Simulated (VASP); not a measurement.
Input of a VASP 6.6.1 run:

File INCAR:

```
SYSTEM = AgBr
  ALGO = Normal
  EDIFF = 1E-8
  ENCUT = 500
  GGA = PS
  GGA_COMPAT = .FALSE.
  IBRION = 6
  ISIF = 3
  ISMEAR = 0
  LASPH = .TRUE.
  LCHARG = .FALSE.
  LREAL = .FALSE.
  LWAVE = .FALSE.
  NELM = 120
  NFREE = 2
  NSW = 1
  POTIM = 0.015
  PREC = Accurate
  SIGMA = 0.01
```

Contents of KPOINTS:

```
k-points
0
G
  8 8 8
  0 0 0
```

The input POSCAR:

```
AgBr
1.0
    0.0000000000      2.7427185138      2.7427185138
    2.7427185138      0.0000000000      2.7427185138
    2.7427185138      2.7427185138      0.0000000000
Ag Br
1 1
Direct
    0.0000000000      0.0000000000      0.0000000000
    0.5000000000      0.5000000000      0.5000000000
```

Potentials or basis: VASP PAW PBE potentials, release 64 (Ag, Br).

The run is started by

```bash
$ cat potpaw_PBE.64/Ag/POTCAR potpaw_PBE.64/Br/POTCAR > POTCAR
$ mpirun -np 1 vasp_std > vasp.out
```

Q: Estimate the elastic constants C11, C12, C44.

A: 145, 59, 3 GPa.

Q: Predict the Voigt bulk modulus.

A: 87 GPa.

Q: What does it give for the highest phonon frequency at Γ, LO-TO splitting left out?

A: 123 cm⁻¹.

Elastic tensor in Voigt notation (GPa, in the Cartesian axes of the cell as first typed):
```
145  59  59   0   0   0
 59 145  59   0   0   0
 59  59 145   0   0   0
  0   0   0   3   0   0
  0   0   0   0   3   0
  0   0   0   0   0   3
```

Note on the elastic constants: the cell is under a pressure of 6.9 GPa, the mean of the first three numbers on OUTCAR's first "in kB" line. By convention, VASP's IBRION = 6 tables give the curvature of the energy in logarithmic strain, while the moduli and stability follow from the slopes of stress against strain. In a stressed cell the two differ by the pressure in the nine constants of the upper-left block (C11, C12, …, C33). So 6.9 GPa was added to those nine, and the others, such as C44, are unchanged. That makes C11 145 GPa in place of 138, and the Voigt bulk modulus 87 GPa in place of 80.

Caveat: the cell is under stress, which shifts elastic constants; the PAW data sets were made with another functional, which shifts forces and pressure a little.

Time and hardware: the PBEsol elastic-constant run behind this (2 atoms in its input) took 7.9 min of wall time on one MPI rank of Intel Xeon Platinum 8488C (Sapphire Rapids). The host was shared with other jobs, which can slow a run.
